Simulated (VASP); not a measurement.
Here is a VASP 6.6.1 calculation.

INCAR

```
  PREC = Accurate
  ENCUT = 400
  EDIFF = 1E-8
  ISMEAR = -1
  SIGMA = 0.03
  LREAL = F
  LASPH = T
  NELM = 120
  ALGO = Normal
  ISIF = 2
  LWAVE = F
  LCHARG = F
  LEFG = T
  NBANDS = 19
  GGA_COMPAT = F
```

Contents of KPOINTS:

```
Automatic mesh
0
Gamma
  13 13 7
```

File POSCAR:

```
Zr
1.0
    3.2643182047      0.0000000000      0.0000000000
   -1.6321591023      2.8269824913      0.0000000000
    0.0000000000      0.0000000000      5.1470000000
Zr
2
Direct
    0.3333333333      0.6666666667      0.2500000000
    0.6666666667      0.3333333333      0.7500000000
```

Potentials or basis: VASP PAW LDA potentials, release 64 (Zr_sv).

Launch:

```console
$ cat potpaw_LDA.64/Zr_sv/POTCAR > POTCAR
$ mpirun -np 1 vasp_std > vasp.out
```

(1) Predict the band gap on the k mesh.

(2) Predict the pressure.

Answers

(1) zero (bands 12 and 13 overlap by 1.13 eV).

(2) -7.8 GPa.

Caveat: the cell differs from its parent crystal (equal xx and yy strain of +1 %); the cell stands under tension; without QUAD_EFG the Cq values of the log hold for a quadrupole moment of 1 mb, not for the nuclei.

Time and hardware: the VASP run behind this (2 atoms in its input) took 54 s of wall time on one MPI rank of Intel Xeon 8481C. The host was shared with other jobs.
